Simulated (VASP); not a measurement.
# CsEu (P-6m2) in VASP: a series of runs

CsEu is run at these levels: PBE; tasks: single point.

Everything below comes from runs of VASP 6.6.1. Logs are shortened: lines on timing, memory, paths and dates and some standing lists are left out, and cuts for length are marked.

**1. The cell of the first run**

Symmetry: P-6m2, No. 187, hexagonal system. The conventional cell has a = 4.494 Å, b = 4.494 Å, c = 8.062 Å, α = 90.00°, β = 90.00°, γ = 120.00°. Eu (site symmetry -6m2) has 6 Eu at 4.49 Å and 6 Cs at 4.79 Å within 5.9 Å. Cs (site symmetry -6m2) has 6 Cs at 4.49 Å and 6 Eu at 4.79 Å within 5.9 Å.

**2. Single point, PBE, collinear spin, ferromagnetic start**

INCAR

```
PREC = Accurate ; ENCUT = 520
EDIFF = 1E-6 ; ISMEAR = -1
SIGMA = 0.05 ; LREAL = F
LASPH = T ; NELM = 150
ALGO = Normal ; ISIF = 2
LWAVE = F ; LCHARG = F
ISPIN = 2 ; MAGMOM = 7 0
LORBIT = 11 ; LMAXMIX = 6
GGA = PE ; NBANDS = 24
```

KPOINTS

```
regular mesh
0
Gamma
  7 7 4
```

POSCAR

```
CsEu
1.0
    4.4939864410      0.0000000000      0.0000000000
   -2.2469932204      3.8919064221      0.0000000000
    0.0000000000      0.0000000000      8.0616698371
Eu Cs
1 1
Direct
    0.6666666667      0.3333333333      0.0000000000
    0.0000000000      0.0000000000      0.5000000000
```

Potentials or basis: VASP PAW PBE potentials, release 64 (Eu, Cs_sv).

Run with:

```bash
cat potpaw_PBE.64/Eu/POTCAR potpaw_PBE.64/Cs_sv/POTCAR > POTCAR
mpirun -np 1 vasp_std > vasp.out
```

OUTCAR:

```text
PREC = Accurate
   ENCUT = 520
   EDIFF = 1E-6
   ISMEAR = -1
   LREAL = F
   LASPH = T
   NELM = 150
   ISIF = 2
   ISPIN = 2
   LORBIT = 11
   GGA = PE

 ion  position               nearest neighbor table
   1  0.667  0.333  0.000-
   2  0.000  0.000  0.500-

  LATTYP: Found a hexagonal cell.
 ALAT       =     4.4939864410
 C/A-ratio  =     1.7938794304

  Lattice vectors:

 A1 = (   4.4939864410,   0.0000000000,   0.0000000000)
 A2 = (  -2.2469932204,   3.8919064221,   0.0000000000)
 A3 = (   0.0000000000,   0.0000000000,   8.0616698371)

Analysis of symmetry for initial positions (statically):
=====================================================================
 Subroutine PRICEL returns:
 Original cell was already a primitive cell.

 Routine SETGRP: Setting up the symmetry group for a
 hexagonal supercell.

 Subroutine GETGRP returns: Found 12 space group operations
 (whereof 12 operations were pure point group operations)
 out of a pool of 24 trial point group operations.

The static configuration has the point symmetry D_3h.

Analysis of symmetry for dynamics (positions and initial velocities):
=====================================================================
 Subroutine PRICEL returns:
 Original cell was already a primitive cell.

 Routine SETGRP: Setting up the symmetry group for a
 hexagonal supercell.

 Subroutine GETGRP returns: Found 12 space group operations
 (whereof 12 operations were pure point group operations)
 out of a pool of 24 trial point group operations.

The dynamic configuration has the point symmetry D_3h.

Analysis of structural, dynamic, and magnetic symmetry:
=====================================================================
 Subroutine PRICEL returns:
 Original cell was already a primitive cell.

 Routine SETGRP: Setting up the symmetry group for a
 hexagonal supercell.

 Subroutine GETGRP returns: Found 12 space group operations
 (whereof 12 operations were pure point group operations)
 out of a pool of 24 trial point group operations.

The overall configuration has the point symmetry D_3h.

 Subroutine INISYM returns: Found 12 space group operations
 (whereof 12 operations are pure point group operations),
 and found     1 'primitive' translations

----------------------------------------------------------------------------------------
[... 112 lines left out ...]
     AMIX_MAG =   1.60;   BMIX_MAG =  1.00
  volume/ion in A,a.u.               =      70.50       475.76
  Fermi-wavevector in a.u.,A,eV,Ry     =   0.931808  1.760861 11.813467  0.868265
  Thomas-Fermi vector in A             =   2.058340
   LORBIT       =     11    0 simple, 1 ext, 2 COOP (PROOUT), +10 PAW based schemes
   GGA     = PE    functional components
   LHFCALC =     F    Hartree Fock is set to
   AEXX    =    0.0000 exact exchange contribution
   IVDW    =     0    specifies the selected vdW correction
   LEPSILON=     F    determine dielectric tensor
   LRPA    =     F    only Hartree local field effects (RPA)
 spin polarized calculation
  energy-cutoff  :      520.00
  volume of cell :      141.00
 maximum number of plane-waves:      3828
 NGX is ok and might be reduce to    36

 number of electron      26.0000004 magnetization       7.6728975

 Free energy of the ion-electron system (eV)
  ---------------------------------------------------
  ext. energy  EPLUGINS =         0.00000000
  ---------------------------------------------------
  free energy    TOTEN  =       -11.68668023 eV

  energy without entropy =      -11.66237789  energy(sigma->0) =      -11.67452906

 E-fermi :   1.2103     XC(G=0):  -6.8793

 val. band max:        1.1745087835   @ k =   0.4286   0.0000   0.0000
 cond. band min:       1.2346995136   @ k =   0.2857   0.2857   0.2500
 fundamental gap:      0.0601907301
 Fermi energy:         1.2102962961

 spin component 1

 k-point     1 :       0.0000    0.0000    0.0000
  band No.  band energies     occupation
      1     -40.8936      1.00000
      2     -22.3470      1.00000
      3     -19.7589      1.00000
      4     -19.6627      1.00000
      5     -19.6627      1.00000
      6      -9.1474      1.00000
[... 637 lines left out ...]
     23       3.6790      0.00000
     24       4.3709      0.00000
 Fermi energy:         1.2102962961

 spin component 2

 k-point     1 :       0.0000    0.0000    0.0000
  band No.  band energies     occupation
      1     -37.7000      1.00000
      2     -22.3278      1.00000
      3     -17.4201      1.00000
      4     -17.3191      1.00000
      5     -17.3191      1.00000
      6      -9.1115      1.00000
[... 637 lines left out ...]
     23       5.6235      0.00000
     24       5.7953      0.00000

------------------------ aborting loop because EDIFF is reached ----------------------------------------

  FORCE on cell =-STRESS in cart. coord.  units (eV):
  Direction    XX          YY          ZZ          XY          YZ          ZX
  --------------------------------------------------------------------------------------
  -------------------------------------------------------------------------------------
  Total       -0.3290623     -0.3290623     -0.2808772     -0.0000000      0.0000000      0.0000000
  in kB       -3.7391217     -3.7391217     -3.1915957     -0.0000000      0.0000000      0.0000000
  external PRESSURE =      -3.5566130 kB  Pullay stress =       0.0000000 kB

 VOLUME and BASIS-vectors are now :
 -----------------------------------------------------------------------------
  energy-cutoff  :      520.00
  volume of cell :      141.00
      direct lattice vectors                 reciprocal lattice vectors
     4.493986441  0.000000000  0.000000000     0.222519585  0.128471743  0.000000000
    -2.246993220  3.891906422  0.000000000     0.000000000  0.256943485  0.000000000
     0.000000000  0.000000000  8.061669837     0.000000000  0.000000000  0.124043780

 POSITION                                       TOTAL-FORCE (eV/Angst)
 -----------------------------------------------------------------------------------
      2.24699      1.29730      0.00000        -0.000000      0.000000      0.000000
      0.00000      0.00000      4.03083         0.000000      0.000000      0.000000
 -----------------------------------------------------------------------------------
    total drift:                               -0.000001      0.000000      0.000000

  FREE ENERGIE OF THE ION-ELECTRON SYSTEM (eV)
  ---------------------------------------------------
  free  energy   TOTEN  =       -11.6866802344 eV

  energy  without entropy=      -11.6623778924  energy(sigma->0) =      -11.67452906

 total charge

# of ion       s       p       d       f       tot
--------------------------------------------------
    1        2.081   5.730   0.142   6.778  14.730
    2        1.858   4.662   0.033   0.000   6.553
--------------------------------------------------
tot          3.939  10.391   0.175   6.778  21.283

 magnetization (x)

# of ion       s       p       d       f       tot
--------------------------------------------------
    1       -0.002  -0.103   0.090   6.778   6.763
    2        0.005   0.007   0.010   0.000   0.022
--------------------------------------------------
tot          0.003  -0.097   0.101   6.778   6.784
```

Wall time 6.1 min (1 thread of Intel Xeon 8481C, shared host); peak memory 0.43 GiB.

Results:

```yaml
Free_energy: -11.6867 eV
Pressure: -0.4 GPa
Net_moment: 7.67 μB per cell
Site_moments: Eu +6.76; Cs +0.02 μB
Valence_electrons_inside_the_program's_atomic_spheres: Eu 14.73; Cs 6.55
```

Levels at points of the mesh, in eV from the Fermi level:
Spin up:
```tsv
k point	band 14	band 15	band 16	band 17	band 18	band 19	band 20	band 21
(0.00, 0.00, 0.00)	-0.51	-0.49	-0.49	-0.46	0.27	1.53	1.53	1.56
(0.00, 0.00, 0.50)	-0.51	-0.49	-0.49	-0.46	0.73	1.24	1.51	1.51
```
Spin down:
| k point | band 6 | band 7 | band 8 | band 9 | band 10 | band 11 | band 12 | band 13 |
| --- | --- | --- | --- | --- | --- | --- | --- | --- |
| (0.00, 0.00, 0.00) | -10.32 | -10.11 | -10.11 | -2.59 | -0.44 | 0.84 | 2.04 | 2.40 |
| (0.00, 0.00, 0.50) | -10.33 | -10.11 | -10.11 | -2.15 | -1.20 | 1.37 | 1.46 | 2.37 |

Caveat: spin-orbit coupling is left out, which moves the levels of the heavy elements; semilocal functionals describe open f shells poorly, which spoils levels, moments and volumes.

**3. Single point, PBE, collinear spin, ferromagnetic start**

This run uses another cell than the first one, of 71.88 Å³/atom.

INCAR

```
SYSTEM = CsEu
PREC = Accurate
ENCUT = 520
EDIFF = 1E-7
ISMEAR = -1
SIGMA = 0.05
LREAL = .False.
LASPH = .True.
NELM = 150
ALGO = Normal
ISIF = 2
LWAVE = .False.
LCHARG = .False.
ISPIN = 2
MAGMOM = 7 0
LORBIT = 11
LMAXMIX = 6
GGA = PE
NBANDS = 24
```

KPOINTS

```
regular mesh
0
Gamma
  7 7 4
  0 0 0
```

POSCAR

```
CsEu
1.0
    4.5231689888      0.0000000000      0.0000000000
   -2.2615844943      3.9171792499      0.0000000000
    0.0000000000      0.0000000000      8.1140198094
Eu Cs
1 1
Direct
    0.6666666667      0.3333333333      0.0000000000
    0.0000000000      0.0000000000      0.5000000000
```

Potentials or basis: VASP PAW PBE potentials, release 64 (Eu, Cs_sv).

Run with:

```bash
cat potpaw_PBE.64/Eu/POTCAR potpaw_PBE.64/Cs_sv/POTCAR > POTCAR
mpirun -np 1 vasp_std > vasp.out
```

It took 6.5 min on 1 thread of Intel Xeon 8481C, shared host; peak memory 0.43 GiB.

The run converged. Its results:

```
Free energy                                           : -11.6808 eV
Pressure                                              : -0.4 GPa
Net moment                                            : 7.62 μB per cell
Site moments                                          : Eu +6.76; Cs +0.02 μB
Valence electrons inside the program's atomic spheres : Eu 14.73; Cs 6.55
```

Levels at points of the mesh, in eV from the Fermi level:
Spin up:
```tsv
k point	band 15	band 16	band 17	band 18	band 19	band 20
(0.00, 0.00, 0.00)	-0.50	-0.50	-0.47	0.26	1.51	1.51
(0.00, 0.00, 0.50)	-0.50	-0.50	-0.47	0.73	1.24	1.49
```
Spin down:
```
           k point  band 6  band 7  band 8  band 9  band 10  band 11  band 12  band 13
(0.00, 0.00, 0.00)  -10.32  -10.13  -10.13   -2.59    -0.45     0.78     2.03     2.37
(0.00, 0.00, 0.50)  -10.33  -10.13  -10.13   -2.16    -1.21     1.34     1.45     2.35
```

Caveat: spin-orbit coupling is left out, which moves the levels of the heavy elements; semilocal functionals describe open f shells poorly, which spoils levels, moments and volumes.
